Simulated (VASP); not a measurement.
The system is FeO.

```
CELL_PARAMETERS angstrom
0.00000 2.15540 2.15540
2.15540 0.00000 2.15540
2.15540 2.15540 0.00000
ATOMIC_POSITIONS crystal
Fe 0.00000 0.00000 0.00000
O 0.50000 0.50000 0.50000
```

Program: VASP 6.6.1. Alike in all runs: task single point; level PBE; potentials or basis VASP PAW PBE potentials, release 64 (Fe_sv, O); spin collinear, ferromagnetic start; cell as given.

Question: Order these runs on this cell by their pressure, lowest first.
A. fixed moment (μB) 6.0; k mesh 9 × 9 × 9; cutoff (eV) 700; smearing fermi-dirac 0.05 eV
B. fixed moment (μB) 3.0; k mesh 9 × 9 × 9; cutoff (eV) 700; smearing fermi-dirac 0.05 eV
C. k mesh 11 × 11 × 11; cutoff (eV) 600; smearing gaussian 0.024 eV

Answer: B (-12.1 GPa), C (-2.6 GPa), A (54.2 GPa).

Caveats: a cell with one magnetic atom can't hold antiferromagnetic order, which such compounds often take; the total moment is fixed, so each spin has its own Fermi level and the state may be an excited one (at least some runs); the cell stands under pressure (at least some runs); the cell stands under tension (at least some runs).

Run times: 3 timed runs behind this (PBE single point; inputs of 2 atoms) took 34 to 54 s of wall time each, on one MPI rank of various AMD EPYC and Intel Xeon processors. Launch command: `mpirun -np 1 vasp_std > vasp.out`. The hosts were shared, so the times are rough.
